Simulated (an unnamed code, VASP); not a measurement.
# Te2Mo in VASP and in the unnamed code

```
Te Mo
1.0
     6.31961    0.00000    0.00545
     0.00000    3.37243    0.00000
    -0.05420    0.00000   36.17231
Te Mo
4 2
Direct
  0.07701 0.75000 0.44318
  0.92299 0.25000 0.55682
  0.56739 0.25000 0.45908
  0.43261 0.75000 0.54092
  0.81764 0.75000 0.50235
  0.18236 0.25000 0.49765
```

Alike in both runs: functional PBEsol; k mesh 6 × 10 × 1; occupations gaussian, width 0.1 eV; no spin polarisation.

The unnamed code relaxed the structure, and its values are those at the end. VASP's run is a single point on that final structure, the one shown.

```csv
,VASP,unnamed code
version,VASP 6.6.1,unnamed code
potentials or method,"VASP PAW PBE potentials, release 64 (Te, Mo_sv)","scalar-relativistic, plane waves, PAW"
plane-wave cutoff (eV),520,420
valence electrons in the cell,52,92
```

VASP gave:

- gap on the k mesh at the Fermi level (eV): none
- rms of the force components (eV/Å): 0.013

Q: Which values does the unnamed code return?

A: gap on the k mesh at the Fermi level (eV): none; rms of the force components (eV/Å): 0.001.

VASP's potentials were made for PBE, not for PBEsol. A gap of «none» marks a metal or a gap that the smearing closes. VASP's potentials hold 52 valence electrons a cell and the unnamed code's 92, so a difference there can come from the potentials and not from the codes.

Spin-orbit coupling is off throughout.

Run times:

|  | VASP | unnamed code |
| --- | --- | --- |
| wall time | not given | 9.2 min |
| run on | 1 core | 1 thread |
| processor | Intel Xeon 6975P-C (Granite Rapids) | Intel Xeon Platinum 8259CL (Skylake/Cascade Lake) |
| launch command | `mpirun -np 1 vasp_std > vasp.out` | `dft run input.yaml --threads 1 --pin off --max-ram 2560MiB --backend cpu --events-out ev --progress --plain --runs-dir out` |

Each run was timed once on a shared host, so it is rough. The unnamed code's time covers its whole relaxation, of 9 steps. The unnamed code was a development build.
